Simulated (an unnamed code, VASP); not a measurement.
## Two plane-wave programs on Ag

The input INCAR:

```
ALGO = Normal ; EDIFF = 1E-6
ENCUT = 520 ; ISIF = 2
ISMEAR = 1 ; LASPH = True
LCHARG = False ; LREAL = False
LWAVE = False ; NBANDS = 12
NELM = 100 ; PREC = Accurate
SIGMA = 0.6
```

File KPOINTS:

```
k-points
0
Gamma
  13 13 13
```

Contents of POSCAR:

```
Ag
1.0
    0.0000000000      1.9996579419      1.9996579419
    1.9996579419      0.0000000000      1.9996579419
    1.9996579419      1.9996579419      0.0000000000
Ag
1
Direct
    0.0000000000      0.0000000000      0.0000000000
```

Input for the unnamed code:

```yaml
crystal:
  lattice:
    - [0.0, 1.9996579419, 1.9996579419]
    - [1.9996579419, 0.0, 1.9996579419]
    - [1.9996579419, 1.9996579419, 0.0]
  atoms:
    - { symbol: Ag, position: [0.0, 0.0, 0.0] }
hamiltonian:
  xc: lda
  pseudopotentials:
    kind: paw
    paw:
      Ag: "pseudopotentials/Ag.paw"
basis:
  ecutwfc: 420
  fft_grid_basis: typed
kpoints:
  mp_grid: { grid: [13, 13, 13], shift: [0, 0, 0] }
magnetization:
  spin_polarized: false
scf:
  occupations: { method: methfessel_paxton, width: 0.6 }
  lower_state_search: "off"
output:
  stress: true
```

Alike in both runs: task single point; functional LDA; k mesh 13 × 13 × 13; occupations methfessel-paxton of order 1, width 0.6 eV; no spin polarisation.

|  | VASP | unnamed code |
| --- | --- | --- |
| version | VASP 6.6.1 | unnamed code |
| potentials or method | VASP PAW LDA potentials, release 64 (Ag), cutoff 520 eV | plane waves (420 eV) with PAW, scalar-relativistic |
| valence electrons in the cell | 11 | 19 |

The unnamed code gave:

```
pressure (GPa) : 0.1
```

**Question.** Estimate VASP's values.

**Answer.** Pressure (GPa): 0.2.

LDA's correlation is that of Perdew and Zunger in VASP and of Perdew and Wang (1992) in the unnamed code. VASP's potentials hold 11 valence electrons a cell and the unnamed code's 19, so a difference there can come from the potentials and not from the codes.

Cost of the runs:

- unnamed code: 0.56 s of wall time on 2 threads of an Intel Xeon 6975P-C (Granite Rapids), started by `dft run input.yaml --threads 2 --pin off --max-ram 5120MiB --backend cpu --events-out ev --progress --plain --runs-dir out`.

Each run was timed once on a host shared with other jobs, which can slow it. A time includes anything else that the run computed. The unnamed code was a development build.
